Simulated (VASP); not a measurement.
# Zr2NbTe4 (F-43m) in VASP: single point with PBE

Aim: the single point of Zr2NbTe4 with PBE.

Everything below comes from runs of VASP 6.6.1. Logs are shortened: lines on timing, memory, paths and dates and some standing lists are left out, and cuts for length are marked.

### Step 1. The cell of the first run

Symmetry: F-43m, No. 216, cubic system. Conventional cell: a = 10.290 Å, b = 10.290 Å, c = 10.290 Å, α = 90.00°, β = 90.00°, γ = 90.00°. Zr (site symmetry -43m) has 12 Te at 4.33 Å and 4 Zr at 4.46 Å and 4 Nb at 4.46 Å within 5.7 Å. Within 5.5 Å of Zr (site symmetry -43m) lie 12 Te at 4.22 Å and 4 Zr at 4.46 Å and 6 Nb at 5.15 Å. Nb (site symmetry -43m) has 4 Te at 2.52 Å within 3.3 Å. Within 3.3 Å of Te (site symmetry 3m) lie 1 Nb at 2.52 Å and 3 Te at 3.15 Å.

The cell was generated, and may not be a known phase.

### Step 2. Single point, PBE

Input file INCAR:

```
SYSTEM = Zr2NbTe4
PREC     = Accurate       ! precision mode
ENCUT    = 500            ! plane-wave cutoff, eV
EDIFF    = 1E-6           ! SCF threshold, eV
ISMEAR   = 0              ! smearing method
SIGMA    = 0.2            ! smearing width, eV
LREAL    = .False.        ! projectors in reciprocal space
LASPH    = .True.         ! aspherical terms in the spheres
NELM     = 120            ! most SCF steps
ALGO     = Normal         ! electronic algorithm
ISIF     = 2              ! what is computed and relaxed
LWAVE    = .False.        ! write WAVECAR
LCHARG   = .False.        ! write CHGCAR
GGA      = PE             ! functional
NBANDS   = 40             ! bands
GGA_COMPAT= .False.
```

Input file KPOINTS:

```
Automatic mesh
0
Gamma
  3 3 3
  0 0 0
```

Input file POSCAR:

```
Zr2NbTe4
1.0
    0.0000000000      5.1450035727      5.1450035727
    5.1450035727      0.0000000000      5.1450035727
    5.1450035727      5.1450035727      0.0000000000
Zr Nb Te
2 1 4
Direct
    0.2500000000      0.2500000000      0.2500000000
    0.0000000000      0.0000000000      0.0000000000
    0.5000000000      0.5000000000      0.5000000000
    0.6416404963      0.6416404963      0.6416404963
    0.6416404963      0.6416404963      0.0750785110
    0.6416404963      0.0750785110      0.6416404963
    0.0750785110      0.6416404963      0.6416404963
```

Potentials or basis: VASP PAW PBE potentials, release 64 (Zr_sv, Nb_sv, Te).

Command:

```
$ cat potpaw_PBE.64/Zr_sv/POTCAR potpaw_PBE.64/Nb_sv/POTCAR potpaw_PBE.64/Te/POTCAR > POTCAR
$ mpirun -np 1 vasp_std > vasp.out
```

OUTCAR:

```text
SYSTEM = Zr2NbTe4
   PREC = Accurate
   ENCUT = 500
   EDIFF = 1E-6
   ISMEAR = 0
   LREAL = .False.
   LASPH = .True.
   NELM = 120
   ISIF = 2
   GGA = PE

 ion  position               nearest neighbor table
   1  0.250  0.250  0.250-
   2  0.000  0.000  0.000-
   3  0.500  0.500  0.500-   4 2.52   5 2.52   6 2.52   7 2.52
   4  0.642  0.642  0.642-   3 2.52   5 3.15   6 3.15   7 3.15
   5  0.642  0.642  0.075-   3 2.52   4 3.15   6 3.15   7 3.15
   6  0.642  0.075  0.642-   3 2.52   4 3.15   5 3.15   7 3.15
   7  0.075  0.642  0.642-   3 2.52   4 3.15   5 3.15   6 3.15

  LATTYP: Found a face centered cubic cell.
 ALAT       =    10.2900071454

  Lattice vectors:

 A1 = (   0.0000000000,   5.1450035727,   5.1450035727)
 A2 = (   5.1450035727,   0.0000000000,   5.1450035727)
 A3 = (   5.1450035727,   5.1450035727,   0.0000000000)

Analysis of symmetry for initial positions (statically):
=====================================================================
 Subroutine PRICEL returns:
 Original cell was already a primitive cell.

 Routine SETGRP: Setting up the symmetry group for a
 face centered cubic supercell.

 Subroutine GETGRP returns: Found 24 space group operations
 (whereof 24 operations were pure point group operations)
 out of a pool of 48 trial point group operations.

The static configuration has the point symmetry T_d .

Analysis of symmetry for dynamics (positions and initial velocities):
=====================================================================
 Subroutine PRICEL returns:
 Original cell was already a primitive cell.

 Routine SETGRP: Setting up the symmetry group for a
 face centered cubic supercell.

 Subroutine GETGRP returns: Found 24 space group operations
 (whereof 24 operations were pure point group operations)
 out of a pool of 48 trial point group operations.

The dynamic configuration has the point symmetry T_d .

 Subroutine INISYM returns: Found 24 space group operations
 (whereof 24 operations are pure point group operations),
 and found     1 'primitive' translations

----------------------------------------------------------------------------------------

                                     Primitive cell

  volume of cell :     272.3874

  direct lattice vectors                    reciprocal lattice vectors
     0.000000000  5.145003573  5.145003573    -0.097181662  0.097181662  0.097181662
     5.145003573  0.000000000  5.145003573     0.097181662 -0.097181662  0.097181662
     5.145003573  5.145003573  0.000000000     0.097181662  0.097181662 -0.097181662

  length of vectors
     7.276133831  7.276133831  7.276133831     0.168323577  0.168323577  0.168323577

  position of ions in fractional coordinates (direct lattice)
     0.250000000  0.250000000  0.250000000
     0.000000000  0.000000000  0.000000000
     0.500000000  0.500000000  0.500000000
     0.641640496  0.641640496  0.641640496
     0.641640496  0.641640496  0.075078511
     0.641640496  0.075078511  0.641640496
     0.075078511  0.641640496  0.641640496

  ion indices of the primitive-cell ions
   primitive index   ion index
                 1           1
                 2           2
                 3           3
                 4           4
                 5           5
                 6           6
                 7           7

----------------------------------------------------------------------------------------

 KPOINTS: Automatic mesh

Automatic generation of k-mesh.
 Grid dimensions read from file:
 generate k-points for:    3    3    3

 Generating k-lattice:

  Cartesian coordinates                     Fractional coordinates (reciprocal lattice)
    -0.032393887  0.032393887  0.032393887     0.333333333  0.000000000  0.000000000
     0.032393887 -0.032393887  0.032393887     0.000000000  0.333333333  0.000000000
     0.032393887  0.032393887 -0.032393887     0.000000000  0.000000000  0.333333333

  Length of vectors
     0.056107859  0.056107859  0.056107859

  Shift w.r.t. Gamma in fractional coordinates (k-lattice)
     0.000000000  0.000000000  0.000000000

 Subroutine IBZKPT returns following result:
 ===========================================

 Found      4 irreducible k-points:

 Following reciprocal coordinates:
            Coordinates               Weight
  0.000000  0.000000  0.000000      1.000000
  0.333333  0.000000  0.000000      8.000000
  0.333333  0.333333  0.000000      6.000000
 -0.333333  0.333333  0.000000     12.000000
   k-points           NKPTS =      4   k-points in BZ     NKDIM =      4   number of bands    NBANDS=     40
   number of dos      NEDOS =    301   number of ions     NIONS =      7
   total plane-waves  NPLWV = 157464
   dimension x,y,z NGX =    54 NGY =   54 NGZ =   54
   dimension x,y,z NGXF=   108 NGYF=  108 NGZF=  108
   ions per type =               2   1   4
   NGX,Y,Z   is equivalent  to a cutoff of  12.34, 12.34, 12.34 a.u.
   NGXF,Y,Z  is equivalent  to a cutoff of  24.68, 24.68, 24.68 a.u.
 SYSTEM =  Zr2NbTe4
   PREC   = accura    normal or accurate (medium, high low for compatibility)
   ISTART =      0    job   : 0-new  1-cont  2-samecut
   ICHARG =      2    charge: 1-file 2-atom 10-const
   ISPIN  =      1    spin polarized calculation?
   LNONCOLLINEAR =      F non collinear calculations
   LSORBIT =      F    spin-orbit coupling
   LASPH  =      T    aspherical Exc in radial PAW
   ENCUT  =  500.0 eV  36.75 Ry    6.06 a.u.  13.27 13.27 13.27*2*pi/ulx,y,z
   NELM   =    120;   NELMIN=  2; NELMDL= -5     # of ELM steps
   EDIFF  = 0.1E-05   stopping-criterion for ELM
   LREAL  =      F    real-space projection
   EDIFFG = 0.1E-04   stopping-criterion for IOM
   NSW    =      0    number of steps for IOM
   IBRION =     -1    ionic relax: 0-MD 1-quasi-New 2-CG
   NFREE  =      0    steps in history (QN), initial steepest desc. (CG)
   ISIF   =      2    stress and relaxation
   ISYM   =      2    0-nonsym 1-usesym 2-fastsym
   POTIM  = 0.5000    time-step for ionic-motion
   TEBEG  =    0.0;   TEEND  =   0.0 temperature during run
   PSTRESS=    0.0 pullay stress
   NELECT =      61.0000    total number of electrons
   NUPDOWN=      -1.0000    fix difference up-down
   EMIN   =  10.00;   EMAX   =-10.00  energy-range for DOS
   EFERMI =   0.00;   METHOD = LEGACY
   ISMEAR =     0;   SIGMA  =   0.20  broadening in eV -4-tet -1-fermi 0-gaus
   EFERMI_NEDOS =   21; number of points for ismear=-14 and -15
   IALGO  =     38    algorithm
   IMIX   =      4    mixing-type and parameters
     AMIX     =   0.40;   BMIX     =  1.00
     AMIX_MAG =   1.60;   BMIX_MAG =  1.00
  volume/ion in A,a.u.               =      38.91       262.59
  Fermi-wavevector in a.u.,A,eV,Ry     =   0.994159  1.878688 13.447342  0.988352
  Thomas-Fermi vector in A             =   2.126091
   LORBIT       =      0    0 simple, 1 ext, 2 COOP (PROOUT), +10 PAW based schemes
   GGA     = PE    functional components
   LHFCALC =     F    Hartree Fock is set to
   AEXX    =    0.0000 exact exchange contribution
   IVDW    =     0    specifies the selected vdW correction
   LEPSILON=     F    determine dielectric tensor
   LRPA    =     F    only Hartree local field effects (RPA)
 non-spin polarized calculation
 Gauss-broadening in eV      SIGMA  =   0.20
  energy-cutoff  :      500.00
  volume of cell :      272.39
 maximum number of plane-waves:      6951
 NGX is ok and might be reduce to    54

 number of electron      61.0000001 magnetization

 Free energy of the ion-electron system (eV)
  ---------------------------------------------------
  ext. energy  EPLUGINS =         0.00000000
  ---------------------------------------------------
  free energy    TOTEN  =       -30.60538105 eV

  energy without entropy =      -30.34072248  energy(sigma->0) =      -30.47305176

 E-fermi :   4.5898     XC(G=0):  -8.5764

 val. band max:        4.5639603664   @ k =  -0.3333   0.3333   0.0000
 cond. band min:       4.6260033097   @ k =  -0.3333   0.3333   0.0000
 fundamental gap:      0.0620429433
 Fermi energy:         4.5898432067

 k-point     1 :       0.0000    0.0000    0.0000
  band No.  band energies     occupation
      1     -50.2458      2.00000
      2     -46.2149      2.00000
      3     -46.1741      2.00000
      4     -26.4434      2.00000
      5     -26.4434      2.00000
      6     -26.4434      2.00000
[... 32 lines left out ...]
     39       5.3755      0.00000
     40       5.8655      0.00000

 k-point     2 :       0.3333    0.0000    0.0000
  band No.  band energies     occupation
      1     -50.2458      2.00000
      2     -46.2149      2.00000
      3     -46.1741      2.00000
      4     -26.4434      2.00000
      5     -26.4434      2.00000
      6     -26.4434      2.00000
[... 32 lines left out ...]
     39       5.2714      0.00000
     40       5.8007      0.00000

 k-point     3 :       0.3333    0.3333    0.0000
  band No.  band energies     occupation
      1     -50.2458      2.00000
      2     -46.2149      2.00000
      3     -46.1741      2.00000
      4     -26.4434      2.00000
      5     -26.4434      2.00000
      6     -26.4434      2.00000
[... 32 lines left out ...]
     39       5.3868      0.00000
     40       5.4668      0.00000

 k-point     4 :      -0.3333    0.3333    0.0000
  band No.  band energies     occupation
      1     -50.2458      2.00000
      2     -46.2149      2.00000
      3     -46.1741      2.00000
      4     -26.4434      2.00000
      5     -26.4434      2.00000
      6     -26.4434      2.00000
[... 32 lines left out ...]
     39       5.5704      0.00000
     40       5.8170      0.00000

------------------------ aborting loop because EDIFF is reached ----------------------------------------

  FORCE on cell =-STRESS in cart. coord.  units (eV):
  Direction    XX          YY          ZZ          XY          YZ          ZX
  --------------------------------------------------------------------------------------
  -------------------------------------------------------------------------------------
  Total        0.0956796      0.0956796      0.0956796      0.0000000      0.0000000      0.0000000
  in kB        0.5627856      0.5627856      0.5627856      0.0000000      0.0000000      0.0000000
  external PRESSURE =       0.5627856 kB  Pullay stress =       0.0000000 kB

 VOLUME and BASIS-vectors are now :
 -----------------------------------------------------------------------------
  energy-cutoff  :      500.00
  volume of cell :      272.39
      direct lattice vectors                 reciprocal lattice vectors
     0.000000000  5.145003573  5.145003573    -0.097181662  0.097181662  0.097181662
     5.145003573  0.000000000  5.145003573     0.097181662 -0.097181662  0.097181662
     5.145003573  5.145003573  0.000000000     0.097181662  0.097181662 -0.097181662

 POSITION                                       TOTAL-FORCE (eV/Angst)
 -----------------------------------------------------------------------------------
      2.57250      2.57250      2.57250         0.000000      0.000000      0.000000
      0.00000      0.00000      0.00000         0.000000      0.000000      0.000000
      5.14500      5.14500      5.14500         0.000000      0.000000      0.000000
      6.60249      6.60249      6.60249        -0.026699     -0.026699     -0.026699
      3.68752      3.68752      6.60249         0.026699      0.026699     -0.026699
      3.68752      6.60249      3.68752         0.026699     -0.026699      0.026699
      6.60249      3.68752      3.68752        -0.026699      0.026699      0.026699
 -----------------------------------------------------------------------------------
    total drift:                                0.000001      0.000001      0.000001

  FREE ENERGIE OF THE ION-ELECTRON SYSTEM (eV)
  ---------------------------------------------------
  free  energy   TOTEN  =       -30.6053810511 eV

  energy  without entropy=      -30.3407224768  energy(sigma->0) =      -30.47305176
```

Run time: 2.1 min. Hardware: 1 thread of Intel Xeon 8481C, shared host; peak memory 0.41 GiB.

Results:

| Property | Result |
| --- | --- |
| Free energy | -30.6054 eV |
| Pressure | 0.1 GPa |
| Largest force | 0.046 eV/Å |
| Band gap on the k mesh | zero (an odd number of electrons rules out a gap without spin polarisation) |

Forces on the atoms (eV/Å):
```
Zr   0.000  0.000  0.000
Zr   0.000  0.000  0.000
Nb   0.000  0.000  0.000
Te  -0.027 -0.027 -0.027
Te   0.027  0.027 -0.027
Te   0.027 -0.027  0.027
Te  -0.027  0.027  0.027
```

Levels at points of the mesh, in eV from the Fermi level:
```
           k point  band 27  band 28  band 29  band 30  band 31  band 32  band 33  band 34
(0.00, 0.00, 0.00)    -0.13    -0.13    -0.13     0.25     0.25     0.25     0.32     0.32
```

Caveat: spin-orbit coupling is left out, which moves the levels of the heavy elements; an odd number of electrons without spin polarisation forces a metal; a magnetic or distorted state may lie lower.

The gap in the log of VASP goes by the Fermi energy; the results here count the filled bands.